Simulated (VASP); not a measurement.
Input of a VASP 6.6.1 run:

The input INCAR:

```
  ALGO = Normal
  EDIFF = 1E-6
  ENCUT = 500
  GGA = PE
  GGA_COMPAT = F
  ISIF = 2
  ISMEAR = 0
  LASPH = T
  LCHARG = T
  LELF = T
  LREAL = F
  LVHAR = T
  LWAVE = F
  NBANDS = 15
  NELM = 120
  PREC = Accurate
  SIGMA = 0.02
```

File KPOINTS:

```
k-points
0
Gamma
  8 8 8
```

Contents of POSCAR:

```
CaS
1.0
    0.0000000000      2.8558999232      2.8558999232
    2.8558999232      0.0000000000      2.8558999232
    2.8558999232      2.8558999232      0.0000000000
Ca S
1 1
Direct
    0.0000000000      0.0000000000      0.0000000000
    0.5000000000      0.5000000000      0.5000000000
```

Potentials or basis: VASP PAW PBE potentials, release 64 (Ca_sv, S).

Launch:

```bash
$ cat potpaw_PBE.64/Ca_sv/POTCAR potpaw_PBE.64/S/POTCAR > POTCAR
$ mpirun -np 1 vasp_std > vasp.out
```

(1) What does it give for the pressure?

(2) Predict the band gap on the k mesh.

Answers

(1) 0.1 GPa.

(2) 2.38 eV (least direct gap 3.18 eV).

Time and hardware: the PBE single point behind this (2 atoms in its input) needed 31 s (wall time) on one MPI rank of Intel Xeon Platinum 8259CL (Skylake/Cascade Lake). The host was shared, so the time is rough.
